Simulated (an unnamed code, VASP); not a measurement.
# Al3Pd in VASP and in the unnamed code

```
Al Pd
1.0
     3.94691    0.00000    0.00000
     0.00000    3.94691    0.00000
     0.00000    0.00000    3.94691
Al Pd
3 1
Direct
  0.00000 0.50000 0.50000
  0.50000 0.00000 0.50000
  0.50000 0.52534 0.00000
  0.00000 0.00000 0.00000
```

Alike in both runs: task single point; functional PBE; k mesh 6 × 6 × 6; occupations fermi-dirac, width 0.15 eV; no spin polarisation.

|  | VASP | unnamed code |
| --- | --- | --- |
| version | VASP 6.6.1 | unnamed code |
| potentials or method | VASP PAW PBE potentials, release 64 (Al, Pd), cutoff 520 eV | plane waves, PAW |
| valence electrons in the cell | 19 | 27 |

The unnamed code gave:

| Quantity | Value |
| --- | --- |
| rms of the force components (eV/Å) | 0.173 |

Q: Which values does VASP return?

A: rms of the force components (eV/Å): 0.174.

Atom by atom the forces differ by 0.000 eV/Å (rms over components). VASP's potentials hold 19 valence electrons a cell and the unnamed code's 27, so a difference there can come from the potentials and not from the codes.

Time and hardware:

- unnamed code: 5.6 s of wall time on 1 thread of an Arm Neoverse V2.

Each run was timed once on a host shared with other jobs, which can slow it. A time includes anything else that the run computed. The unnamed code was a development build. These times show the scale of the cost.
